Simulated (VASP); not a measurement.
Crystal: TePt.

```
Te Pt
1.0
     1.98157    1.14406    6.66103
    -1.98157    1.14406    6.66103
     0.00000   -2.28812    6.66103
Te Pt
2 2
Direct
  0.59800 0.59800 0.59800
  0.40200 0.40200 0.40200
  0.87033 0.87033 0.87033
  0.12967 0.12967 0.12967
```

Base run:

| Item | Value |
| --- | --- |
| Program | VASP 6.6.1 |
| Functional | PBEsol |
| Potentials or basis | VASP PAW PBE potentials, release 64 (Te, Pt) |
| Cutoff | 500 eV |
| k mesh | 7 × 7 × 7 |
| Occupations | gaussian, width 0.05 eV |
| Spin | collinear spin |
| Starting moments | [0.0, 0.0, 2.0, -2.0] μB |

Its results: pressure -0.5 GPa; largest force 0.146 eV/Å.

The run is repeated on the same cell with these changes: moments at the start from [0.0, 0.0, 2.0, -2.0] to [0.0, 0.0, 0.5, 0.5]; fixed moment from none to 1 μB. What comes out?

Pressure 0.2 GPa; site moments Te +0.17; Pt +0.19 μB; largest force 0.292 eV/Å.

Caveats: the PAW data sets were made with another functional, which shifts forces and pressure a little; the total moment is fixed, so each spin has its own Fermi level and the state may be an excited one (at least some runs).

Run times: of two timed runs behind this (PBEsol single point; inputs of 4 atoms), the shorter took 16 min of wall time and the longer 21 min, on one MPI rank of virtual AMD Turin. Launch command: `mpirun -np 1 vasp_std > vasp.out`. The hosts were shared with other jobs, which can slow a run.
